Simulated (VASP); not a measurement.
Write the native input for VASP 6.6.1 that does the following.

* Task: single point
* Functional: r2SCAN
* Potentials or basis: VASP PAW PBE potentials, release 64 (Ba_sv, O)
* Cutoff: 660 eV
* k mesh: 8 × 8 × 8
* Occupations: fermi-dirac, width 0.05 eV
* Spin: no spin polarisation
* Dipole correction: no
* Further INCAR settings: ALGO = Normal; EDIFF = 1e-06; NBANDS = 15

The system is BaO.

```
Ba O
1.0
     0.00000    2.69386    2.69386
     2.69386    0.00000    2.69386
     2.69386    2.69386    0.00000
Ba O
1 1
Direct
  0.00000 0.00000 0.00000
  0.50000 0.50000 0.50000
```

These files were run (other wordings do the same):

POSCAR

```
BaO
1.0
    0.0000000000      2.6938617990      2.6938617990
    2.6938617990      0.0000000000      2.6938617990
    2.6938617990      2.6938617990      0.0000000000
Ba O
1 1
Direct
    0.0000000000      0.0000000000      0.0000000000
    0.5000000000      0.5000000000      0.5000000000
```

INCAR.step1

```
PREC     = Accurate       # precision mode
ENCUT    = 660            # plane-wave cutoff, eV
ISMEAR   = -1             # smearing method
SIGMA    = 0.05           # smearing width, eV
LREAL    = False          # projectors in reciprocal space
LASPH    = True           # aspherical terms in the spheres
NELM     = 120            # most SCF steps
NBANDS   = 15             # bands
GGA      = PE             # functional
ALGO     = Normal         # electronic algorithm
EDIFF    = 1E-5           # SCF threshold, eV
LWAVE    = True           # write WAVECAR
LCHARG   = False          # write CHGCAR
GGA_COMPAT= False
```

INCAR.step2

```
PREC     = Accurate       # precision mode
ENCUT    = 660            # plane-wave cutoff, eV
EDIFF    = 1E-6           # SCF threshold, eV
ISMEAR   = -1             # smearing method
SIGMA    = 0.05           # smearing width, eV
LREAL    = False          # projectors in reciprocal space
LASPH    = True           # aspherical terms in the spheres
NELM     = 120            # most SCF steps
ALGO     = Normal         # electronic algorithm
ISIF     = 2              # what is computed and relaxed
LWAVE    = False          # write WAVECAR
LCHARG   = False          # write CHGCAR
METAGGA  = R2SCAN         # meta-GGA
LMIXTAU  = True         
NBANDS   = 15             # bands
ISTART   = 1            
GGA_COMPAT= False
```

KPOINTS

```
Automatic mesh
0
Gamma
  8 8 8
```

Potentials or basis: VASP PAW PBE potentials, release 64 (Ba_sv, O).

Run with:

```bash
$ cat potpaw_PBE.64/Ba_sv/POTCAR potpaw_PBE.64/O/POTCAR > POTCAR
$ cp INCAR.step1 INCAR
$ mpirun -np 1 vasp_std > vasp.out
$ cp INCAR.step2 INCAR
$ mpirun -np 1 vasp_std > vasp.out
```

It gave:

```yaml
Pressure: 10.2 GPa
Band_gap_on_the_k_mesh: 1.98 eV
```

Caveat: the cell stands under pressure; the PAW data sets were made with another functional, which shifts forces and pressure a little; spin-orbit coupling is left out, which moves the levels of the heavy elements.

Run time: 32 s on 1 thread of Intel(R) Xeon(R) 6975P-C (Granite Rapids), on a shared host, peak memory 0.19 GiB.
